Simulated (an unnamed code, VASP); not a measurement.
## SiGe5 in VASP and in the unnamed code

```
Si Ge
1.0
     0.00000    4.60779    4.60779
     4.60779    0.00000    4.60779
     4.60779    4.60779    0.00000
Si Ge
1 5
Cartesian
  6.9117 6.9117 6.9117
  3.7017 0.9061 3.7017
  0.9061 0.9061 0.9061
  0.9061 3.7017 3.7017
  3.7017 3.7017 0.9061
  2.3039 2.3039 2.3039
```

Alike in both runs: functional PBE; k mesh 8 × 8 × 8; occupations gaussian, width 0.1 eV; no spin polarisation.

The unnamed code relaxed the structure, and its values are those at the end. VASP's run is a single point on that final structure, the one shown.

|  | VASP | unnamed code |
| --- | --- | --- |
| version | VASP 6.6.1 | unnamed code |
| potentials or method | VASP PAW PBE potentials, release 64 (Si, Ge_d) | scalar-relativistic, plane waves, PAW |
| plane-wave cutoff (eV) | 520 | 420 |
| valence electrons in the cell | 74 | 74 |

```csv
,VASP,unnamed code,unnamed code less VASP
gap on the k mesh at the Fermi level (eV),none,none,-
pressure (GPa),0.0,0.0,+0.02
```

A gap of «none» marks a metal or a gap that the smearing closes.

How long it took:

- unnamed code: 99 s of wall time on 1 thread of an Arm Neoverse V1, started by `dft run input.yaml --threads 1 --pin off --max-ram 2560MiB --backend cpu --events-out ev --progress --plain --runs-dir out`.

Each time is that of a single run on a host shared with other jobs, which can slow it. The unnamed code's time covers its whole relaxation, of 4 steps. The unnamed code was a development build.
